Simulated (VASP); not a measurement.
# Sn in VASP: single point with PBE

Aim: the single point of Sn with PBE.

Everything below comes from runs of VASP 6.6.1. Logs are shortened: lines on timing, memory, paths and dates and some standing lists are left out, and cuts for length are marked.

### 1 The cell of the first run

The cell holds a sublattice, 1 atom: a = 4.000 Å, b = 4.000 Å, c = 4.000 Å, α = 90.00°, β = 90.00°, γ = 90.00°.

### 2 Single point, PBE

INCAR

```
PREC     = Accurate       # precision mode
ENCUT    = 400            # plane-wave cutoff, eV
EDIFF    = 1E-6           # SCF threshold, eV
ISMEAR   = 0              # smearing method
SIGMA    = 0.1            # smearing width, eV
LREAL    = F              # projectors in reciprocal space
LASPH    = T              # aspherical terms in the spheres
NELM     = 120            # most SCF steps
ALGO     = Normal         # electronic algorithm
ISIF     = 2              # what is computed and relaxed
LWAVE    = F              # write WAVECAR
LCHARG   = F              # write CHGCAR
GGA      = PE             # functional
NBANDS   = 13             # bands
GGA_COMPAT= F
```

KPOINTS

```
Automatic mesh
0
Gamma
  8 8 8
```

POSCAR

```
Sn
1.0
    4.0000000000      0.0000000000      0.0000000000
    0.0000000000      4.0000000000      0.0000000000
    0.0000000000      0.0000000000      4.0000000000
Sn
1
Direct
    0.0000000000      0.0000000000      0.0000000000
```

Potentials or basis: VASP PAW PBE potentials, release 64 (Sn_d).

Started as:

```console
> cat potpaw_PBE.64/Sn_d/POTCAR > POTCAR
> mpirun -np 1 vasp_std > vasp.out
```

OUTCAR:

```text
PREC = Accurate
   ENCUT = 400
   EDIFF = 1E-6
   ISMEAR = 0
   LREAL = F
   LASPH = T
   NELM = 120
   ISIF = 2
   GGA = PE

 ion  position               nearest neighbor table
   1  0.000  0.000  0.000-

  LATTYP: Found a simple cubic cell.
 ALAT       =     4.0000000000

  Lattice vectors:

 A1 = (   4.0000000000,   0.0000000000,   0.0000000000)
 A2 = (   0.0000000000,   4.0000000000,   0.0000000000)
 A3 = (   0.0000000000,   0.0000000000,   4.0000000000)

Analysis of symmetry for initial positions (statically):
=====================================================================
 Subroutine PRICEL returns:
 Original cell was already a primitive cell.

 Routine SETGRP: Setting up the symmetry group for a
 simple cubic supercell.

 Subroutine GETGRP returns: Found 48 space group operations
 (whereof 48 operations were pure point group operations)
 out of a pool of 48 trial point group operations.

The static configuration has the point symmetry O_h .

Analysis of symmetry for dynamics (positions and initial velocities):
=====================================================================
 Subroutine PRICEL returns:
 Original cell was already a primitive cell.

 Routine SETGRP: Setting up the symmetry group for a
 simple cubic supercell.

 Subroutine GETGRP returns: Found 48 space group operations
 (whereof 48 operations were pure point group operations)
 out of a pool of 48 trial point group operations.

The dynamic configuration has the point symmetry O_h .

 Subroutine INISYM returns: Found 48 space group operations
 (whereof 48 operations are pure point group operations),
 and found     1 'primitive' translations

----------------------------------------------------------------------------------------

                                     Primitive cell

  volume of cell :      64.0000

  direct lattice vectors                    reciprocal lattice vectors
     4.000000000  0.000000000  0.000000000     0.250000000  0.000000000  0.000000000
     0.000000000  4.000000000  0.000000000     0.000000000  0.250000000  0.000000000
     0.000000000  0.000000000  4.000000000     0.000000000  0.000000000  0.250000000

  length of vectors
     4.000000000  4.000000000  4.000000000     0.250000000  0.250000000  0.250000000

  position of ions in fractional coordinates (direct lattice)
     0.000000000  0.000000000  0.000000000

  ion indices of the primitive-cell ions
   primitive index   ion index
                 1           1

----------------------------------------------------------------------------------------

 KPOINTS: Automatic mesh

Automatic generation of k-mesh.
 Grid dimensions read from file:
 generate k-points for:    8    8    8

 Generating k-lattice:

  Cartesian coordinates                     Fractional coordinates (reciprocal lattice)
     0.031250000  0.000000000  0.000000000     0.125000000  0.000000000  0.000000000
     0.000000000  0.031250000  0.000000000     0.000000000  0.125000000  0.000000000
     0.000000000  0.000000000  0.031250000     0.000000000  0.000000000  0.125000000

  Length of vectors
     0.031250000  0.031250000  0.031250000

  Shift w.r.t. Gamma in fractional coordinates (k-lattice)
     0.000000000  0.000000000  0.000000000

 Subroutine IBZKPT returns following result:
 ===========================================

 Found     35 irreducible k-points:

 Following reciprocal coordinates:
            Coordinates               Weight
  0.000000  0.000000  0.000000      1.000000
  0.125000  0.000000  0.000000      6.000000
  0.250000  0.000000  0.000000      6.000000
  0.375000  0.000000  0.000000      6.000000
  0.500000  0.000000  0.000000      3.000000
  0.125000  0.125000  0.000000     12.000000
[... 16 lines left out ...]
  0.375000  0.375000  0.125000     24.000000
  0.500000  0.375000  0.125000     24.000000
 [... further k-points ...]
   k-points           NKPTS =     35   k-points in BZ     NKDIM =     35   number of bands    NBANDS=     13
   number of dos      NEDOS =    301   number of ions     NIONS =      1
   total plane-waves  NPLWV =  21952
   dimension x,y,z NGX =    28 NGY =   28 NGZ =   28
   dimension x,y,z NGXF=    56 NGYF=   56 NGZF=   56
   ions per type =               1
   NGX,Y,Z   is equivalent  to a cutoff of  11.64, 11.64, 11.64 a.u.
   NGXF,Y,Z  is equivalent  to a cutoff of  23.27, 23.27, 23.27 a.u.
 SYSTEM =  unknown system
   PREC   = accura    normal or accurate (medium, high low for compatibility)
   ISTART =      0    job   : 0-new  1-cont  2-samecut
   ICHARG =      2    charge: 1-file 2-atom 10-const
   ISPIN  =      1    spin polarized calculation?
   LNONCOLLINEAR =      F non collinear calculations
   LSORBIT =      F    spin-orbit coupling
   LASPH  =      T    aspherical Exc in radial PAW
   ENCUT  =  400.0 eV  29.40 Ry    5.42 a.u.   6.52  6.52  6.52*2*pi/ulx,y,z
   NELM   =    120;   NELMIN=  2; NELMDL= -5     # of ELM steps
   EDIFF  = 0.1E-05   stopping-criterion for ELM
   LREAL  =      F    real-space projection
   EDIFFG = 0.1E-04   stopping-criterion for IOM
   NSW    =      0    number of steps for IOM
   IBRION =     -1    ionic relax: 0-MD 1-quasi-New 2-CG
   NFREE  =      0    steps in history (QN), initial steepest desc. (CG)
   ISIF   =      2    stress and relaxation
   ISYM   =      2    0-nonsym 1-usesym 2-fastsym
   POTIM  = 0.5000    time-step for ionic-motion
   TEBEG  =    0.0;   TEEND  =   0.0 temperature during run
   PSTRESS=    0.0 pullay stress
   NELECT =      14.0000    total number of electrons
   NUPDOWN=      -1.0000    fix difference up-down
   EMIN   =  10.00;   EMAX   =-10.00  energy-range for DOS
   EFERMI =   0.00;   METHOD = LEGACY
   ISMEAR =     0;   SIGMA  =   0.10  broadening in eV -4-tet -1-fermi 0-gaus
   EFERMI_NEDOS =   21; number of points for ismear=-14 and -15
   IALGO  =     38    algorithm
   IMIX   =      4    mixing-type and parameters
     AMIX     =   0.40;   BMIX     =  1.00
     AMIX_MAG =   1.60;   BMIX_MAG =  1.00
  volume/ion in A,a.u.               =      64.00       431.89
  Fermi-wavevector in a.u.,A,eV,Ry     =   0.986410  1.864045 13.238536  0.973005
  Thomas-Fermi vector in A             =   2.117789
   LORBIT       =      0    0 simple, 1 ext, 2 COOP (PROOUT), +10 PAW based schemes
   GGA     = PE    functional components
   LHFCALC =     F    Hartree Fock is set to
   AEXX    =    0.0000 exact exchange contribution
   IVDW    =     0    specifies the selected vdW correction
   LEPSILON=     F    determine dielectric tensor
   LRPA    =     F    only Hartree local field effects (RPA)
 non-spin polarized calculation
 Gauss-broadening in eV      SIGMA  =   0.10
  energy-cutoff  :      400.00
  volume of cell :       64.00
 maximum number of plane-waves:      1189
 NGX is ok and might be reduce to    28
   NGX = 13   NGY = 13   NGZ = 13

 number of electron      14.0000021 magnetization

 Free energy of the ion-electron system (eV)
  ---------------------------------------------------
  ext. energy  EPLUGINS =         0.00000000
  ---------------------------------------------------
  free energy    TOTEN  =        -2.48584358 eV

  energy without entropy =       -2.47756165  energy(sigma->0) =       -2.48170261

 E-fermi :   0.9808     XC(G=0):  -6.7867

 val. band max:        0.9227442646   @ k =   0.5000   0.5000   0.3750
 cond. band min:       0.9946801577   @ k =   0.2500   0.1250   0.0000
 fundamental gap:      0.0719358931
 Fermi energy:         0.9808230136

 k-point     1 :       0.0000    0.0000    0.0000
  band No.  band energies     occupation
      1     -20.6700      2.00000
      2     -20.6700      2.00000
      3     -20.6470      2.00000
      4     -20.6470      2.00000
      5     -20.6470      2.00000
      6      -6.4554      2.00000
      7       3.4536      0.00000
      8       3.4536      0.00000
      9       3.4536      0.00000
     10       5.9691      0.00000
     11       7.2964      0.00000
     12       7.2964      0.00000
     13      14.6561      0.00000

 k-point     2 :       0.1250    0.0000    0.0000
  band No.  band energies     occupation
      1     -20.6699      2.00000
      2     -20.6665      2.00000
      3     -20.6479      2.00000
      4     -20.6479      2.00000
      5     -20.6470      2.00000
      6      -6.3598      2.00000
      7       2.4175      0.00000
      8       3.5408      0.00000
      9       3.5408      0.00000
     10       6.3799      0.00000
     11       7.4154      0.00000
     12       8.3291      0.00000
     13      13.3292      0.00000

 k-point     3 :       0.2500    0.0000    0.0000
  band No.  band energies     occupation
      1     -20.6696      2.00000
      2     -20.6582      2.00000
      3     -20.6500      2.00000
      4     -20.6500      2.00000
      5     -20.6468      2.00000
      6      -6.1009      2.00000
      7       0.8931      1.78514
      8       3.7702      0.00000
      9       3.7702      0.00000
     10       6.8751      0.00000
     11       7.7587      0.00000
     12      10.2220      0.00000
     13      11.7828      0.00000
[... 305 lines left out ...]
 k-point    23 :       0.3750    0.3750    0.1250
  band No.  band energies     occupation
      1     -20.6577      2.00000
      2     -20.6558      2.00000
      3     -20.6526      2.00000
      4     -20.6526      2.00000
      5     -20.6392      2.00000
      6      -5.0414      2.00000
      7       0.5578      2.00000
      8       0.6284      2.00000
      9       3.7228      0.00000
     10       5.6346      0.00000
     11       9.1408      0.00000
     12       9.6688      0.00000
     13      10.6286      0.00000

 k-point    24 :       0.5000    0.3750    0.1250
  band No.  band energies     occupation
      1     -20.6586      2.00000
      2     -20.6550      2.00000
      3     -20.6535      2.00000
      4     -20.6526      2.00000
      5     -20.6365      2.00000
      6      -4.8917      2.00000
      7       0.1587      2.00000
      8       0.7721      1.99684
      9       3.8593      0.00000
     10       5.1851      0.00000
     11       9.0916      0.00000
     12       9.6516      0.00000
     13      10.8408      0.00000

 [... further k-points ...]

------------------------ aborting loop because EDIFF is reached ----------------------------------------

  FORCE on cell =-STRESS in cart. coord.  units (eV):
  Direction    XX          YY          ZZ          XY          YZ          ZX
  --------------------------------------------------------------------------------------
  -------------------------------------------------------------------------------------
  Total       -2.2561792     -2.2561792     -2.2561792     -0.0000000     -0.0000000      0.0000000
  in kB      -56.4812365    -56.4812365    -56.4812365     -0.0000000     -0.0000000      0.0000000
  external PRESSURE =     -56.4812365 kB  Pullay stress =       0.0000000 kB

 VOLUME and BASIS-vectors are now :
 -----------------------------------------------------------------------------
  energy-cutoff  :      400.00
  volume of cell :       64.00
      direct lattice vectors                 reciprocal lattice vectors
     4.000000000  0.000000000  0.000000000     0.250000000  0.000000000  0.000000000
     0.000000000  4.000000000  0.000000000     0.000000000  0.250000000  0.000000000
     0.000000000  0.000000000  4.000000000     0.000000000  0.000000000  0.250000000

 POSITION                                       TOTAL-FORCE (eV/Angst)
 -----------------------------------------------------------------------------------
      0.00000      0.00000      0.00000         0.000000      0.000000      0.000000
 -----------------------------------------------------------------------------------
    total drift:                               -0.000000     -0.000000     -0.000000

  FREE ENERGIE OF THE ION-ELECTRON SYSTEM (eV)
  ---------------------------------------------------
  free  energy   TOTEN  =        -2.4858435770 eV

  energy  without entropy=       -2.4775616488  energy(sigma->0) =       -2.48170261
```

It took 5.9 s on 1 thread of AMD EPYC 9R45 (Zen 5), shared host; peak memory 0.13 GiB.

Results:

| Property | Result |
| --- | --- |
| Free energy | -2.4858 eV |
| Pressure | -5.6 GPa |
| Band gap on the k mesh | zero (bands 7 and 8 overlap by 3.21 eV) |

Caveat: spin-orbit coupling is left out, which moves the levels of the heavy elements.

The gap in the log of VASP goes by the Fermi energy; the results here count the filled bands.